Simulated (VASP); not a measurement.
Here is a VASP 6.6.1 calculation.

POSCAR

```
SrTiO3
1.0
    4.0631255616      0.0000000000      0.0000000000
    0.0000000000      4.0631255616      0.0000000000
    0.0000000000      0.0000000000      3.8235624554
Sr Ti O
1 1 3
Direct
    0.0000000000      0.0000000000      0.0000000000
    0.5000000000      0.5000000000      0.5000000000
    0.5000000000      0.5000000000      0.0000000000
    0.5000000000      0.0000000000      0.5000000000
    0.0000000000      0.5000000000      0.5000000000
```

Contents of INCAR.step1:

```
  PREC = Accurate
  ENCUT = 520
  ISMEAR = 0
  SIGMA = 0.01
  LREAL = False
  LASPH = True
  NELM = 150
  MAGMOM = 0 0 0 0 0 0 0 0 0 0 0 0 0 0 0
  LSORBIT = True
  GGA_COMPAT = False
  LMAXMIX = 4
  NBANDS = 55
  GGA = PE
  ALGO = Normal
  EDIFF = 1E-4
  LWAVE = True
  LCHARG = False
```

The input INCAR.step2:

```
  PREC = Accurate
  ENCUT = 520
  EDIFF = 1E-6
  ISMEAR = 0
  SIGMA = 0.01
  LREAL = False
  LASPH = True
  NELM = 150
  ALGO = Normal
  ISIF = 2
  LWAVE = False
  LCHARG = False
  MAGMOM = 0 0 0 0 0 0 0 0 0 0 0 0 0 0 0
  LORBIT = 11
  LSORBIT = True
  GGA_COMPAT = False
  LORBMOM = True
  LMAXMIX = 4
  METAGGA = R2SCAN
  LMIXTAU = True
  NBANDS = 55
  ISTART = 1
```

KPOINTS

```
Automatic mesh
0
Gamma
  6 6 6
```

Potentials or basis: VASP PAW PBE potentials, release 64 (Sr_sv, Ti_sv, O).

Run with:

```console
$ cat potpaw_PBE.64/Sr_sv/POTCAR potpaw_PBE.64/Ti_sv/POTCAR potpaw_PBE.64/O/POTCAR > POTCAR
$ cp INCAR.step1 INCAR
$ mpirun -np 1 vasp_ncl > vasp.out
$ cp INCAR.step2 INCAR
$ mpirun -np 1 vasp_ncl > vasp.out
```

Question: Estimate the pressure.

Answer: -7.8 GPa.

Question: Predict the net moment.

Answer: 0.00 μB per cell.

Moments on the atoms (μB; x, y, z):
```
Sr  0.00 0.00 0.00
Ti  0.00 0.00 0.00
O   0.00 0.00 0.00
O   0.00 0.00 0.00
O   0.00 0.00 0.00
```

Caveat: the cell differs from its parent crystal (epitaxial xy strain +4.0%); the stress differs along the axes, from -12 to 1 GPa; the PAW data sets were made with another functional, which shifts forces and pressure a little.

Timing: the r2SCAN single point with spin-orbit coupling behind this (5 atoms in its input) needed 17 min (wall time) on one MPI rank of Intel Xeon Platinum 8375C (Ice Lake). The host was shared, so the time is rough.
